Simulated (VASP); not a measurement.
BAs: single point with PBE

BAs:

```
B As
1.0
     0.00000    2.38850    2.38850
     2.38850    0.00000    2.38850
     2.38850    2.38850    0.00000
B As
1 1
Direct
  0.00000 0.00000 0.00000
  0.25209 0.24791 0.25209
```

```json
{"Program": "VASP 6.6.1", "Task": "single point", "Functional": "PBE", "Potentials or basis": "VASP PAW PBE potentials, release 64 (B, As)", "Cutoff": "500 eV", "k mesh": "6 × 6 × 6", "Occupations": "gaussian, width 0.01 eV", "Spin": "no spin polarisation"}
```

The pressure is 3.5 GPa, the largest force is 0.169 eV/Å and the band gap on the k mesh is 1.20 eV, indirect (least direct gap 3.15 eV).

Forces in eV/Å, atoms in the order of the input:
```
B    0.000  0.169  0.000
As   0.000 -0.169  0.000
```

Stress tensor (GPa, compression positive):
```
 3.48  0.00 -0.44
 0.00  3.47  0.00
-0.44  0.00  3.48
```

Levels at points of the mesh, in eV from the valence-band top:
| k point | band 1 | band 2 | band 3 | band 4 | band 5 | band 6 | band 7 | band 8 |
| --- | --- | --- | --- | --- | --- | --- | --- | --- |
| (0.00, 0.00, 0.00) | -15.47 | -0.14 | -0.07 | 0.00 | 3.15 | 3.20 | 3.26 | 4.62 |
| (0.50, 0.00, 0.00) | -12.59 | -8.88 | -1.92 | -1.85 | 2.63 | 4.66 | 4.77 | 8.80 |
| (0.00, 0.50, 0.00) | -12.61 | -8.84 | -1.94 | -1.86 | 2.61 | 4.64 | 4.75 | 8.78 |
| (0.50, 0.50, 0.00) | -11.28 | -8.60 | -4.15 | -4.15 | 1.35 | 1.37 | 11.30 | 11.30 |
| (0.50, 0.00, 0.50) | -11.28 | -8.60 | -4.17 | -4.13 | 1.33 | 1.39 | 11.27 | 11.32 |

Run time: 9.7 s on 1 thread of Intel(R) Xeon(R) Platinum 8559C (Emerald Rapids) (shared host), peak memory 0.16 GiB.

A k mesh can miss the band edges. As with any semilocal functional, this PBE gap is likely too small.
